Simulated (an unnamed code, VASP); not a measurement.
One calculation of KI, two programs

File INCAR:

```
PREC = Accurate
ENCUT = 520
EDIFF = 1E-6
ISMEAR = 0
SIGMA = 0.05
LREAL = False
LASPH = True
NELM = 60
ALGO = Normal
ISIF = 2
LWAVE = False
LCHARG = False
GGA = PE
NBANDS = 15
```

KPOINTS

```
Automatic mesh
0
Gamma
  6 6 6
```

File POSCAR:

```
KI
1.0
    4.1624607602      0.0000000000      0.0000000000
    0.0000000000      4.1624607602      0.0000000000
    0.0000000000      0.0000000000      4.1624607602
K I
1 1
Direct
    0.0000000000      0.0000000000      0.0000000000
    0.5000000000      0.5000000000      0.5000000000
```

Input for the unnamed code:

```yaml
crystal:
  lattice:
    - [4.1624607602, 0.0, 0.0]
    - [0.0, 4.1624607602, 0.0]
    - [0.0, 0.0, 4.1624607602]
  atoms:
    - { symbol: K, position: [0.0, 0.0, 0.0] }
    - { symbol: I, position: [0.5, 0.5, 0.5] }
basis:
  ecutwfc: 420
kpoints:
  mp_grid: { grid: [6, 6, 6] }
hamiltonian:
  xc: pbe
scf:
  occupations: { method: gaussian, width: 0.05 }
output:
  forces: true
  stress: true
  eigenvalues: true
  write_density: true
  write_potential: true
  elf: true
  volumetric_format: npy
```

Change from the starting cell: strain -0.030 along x and y, -0.030 along z, atoms carried along.

Alike in both runs: task single point; functional PBE; k mesh 6 × 6 × 6; occupations gaussian, width 0.05 eV; no spin polarisation.

|  | VASP | unnamed code |
| --- | --- | --- |
| version | VASP 6.6.1 | unnamed code |
| potentials or method | VASP PAW PBE potentials, release 64 (K_sv, I) | scalar-relativistic, plane waves, PAW |
| plane-wave cutoff (eV) | 520 | 420 |
| valence electrons in the cell | 16 | 26 |

|  | VASP | unnamed code | unnamed code less VASP |
| --- | --- | --- | --- |
| gap on the k mesh at the Fermi level (eV) | 3.58 | 3.59 | +0.005 |
| least direct gap on the mesh (eV) | 3.82 | 3.83 | +0.008 |
| pressure (GPa) | 2.2 | 2.1 | -0.05 |

With one functional, cell and mesh, what is left measures potentials, basis and numerics. VASP's potentials hold 16 valence electrons a cell and the unnamed code's 26, so a difference there can come from the potentials and not from the codes.

Neither program's run includes spin-orbit coupling.

Run times:

|  | unnamed code | VASP |
| --- | --- | --- |
| wall time | 2.4 s | not given |
| run on | 1 thread | 1 core |
| processor | not recorded | AMD EPYC 9R45 (Zen 5) |
| launch command | `dft run input.yaml --threads 1 --pin off --max-ram 1228MiB --backend cpu --events-out ev --progress --plain --runs-dir out` | `mpirun -np 1 vasp_std > vasp.out` |

Each time is that of a single run on a shared host, so it is rough. A run may also have computed things that aren't shown. The unnamed code was a development build. These times show the scale of the cost.
